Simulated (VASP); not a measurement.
Input of a VASP 6.6.1 run:

INCAR

```
SYSTEM = Ti
ALGO = Normal
EDIFF = 1E-6
ENCUT = 500
GGA_COMPAT = .FALSE.
ISIF = 2
ISMEAR = -1
LASPH = .TRUE.
LCHARG = .FALSE.
LREAL = .FALSE.
LWAVE = .FALSE.
NBANDS = 12
NELM = 120
PREC = Accurate
SIGMA = 0.1
```

KPOINTS

```
k-points
0
G
  17 17 17
  0 0 0
```

File POSCAR:

```
Ti
1.0
   -1.6410000000      1.6410000000      1.6410000000
    1.6410000000     -1.6410000000      1.6410000000
    1.6410000000      1.6410000000     -1.6410000000
Ti
1
Direct
    0.0000000000      0.0000000000      0.0000000000
```

Potentials or basis: VASP PAW LDA potentials, release 64 (Ti_sv).

Run with:

```bash
$ cat potpaw_LDA.64/Ti_sv/POTCAR > POTCAR
$ mpirun -np 1 vasp_std > vasp.out
```

(1) What does it give for the pressure?

(2) Predict the band gap on the k mesh.

Results:

(1) -10.5 GPa.

(2) zero (bands 6 and 7 overlap by 1.55 eV).

Caveat: the cell stands under tension.

Time and hardware: the LDA single point behind this needed 19 s on one MPI rank of Intel Xeon 8481C. The host was shared with other jobs.
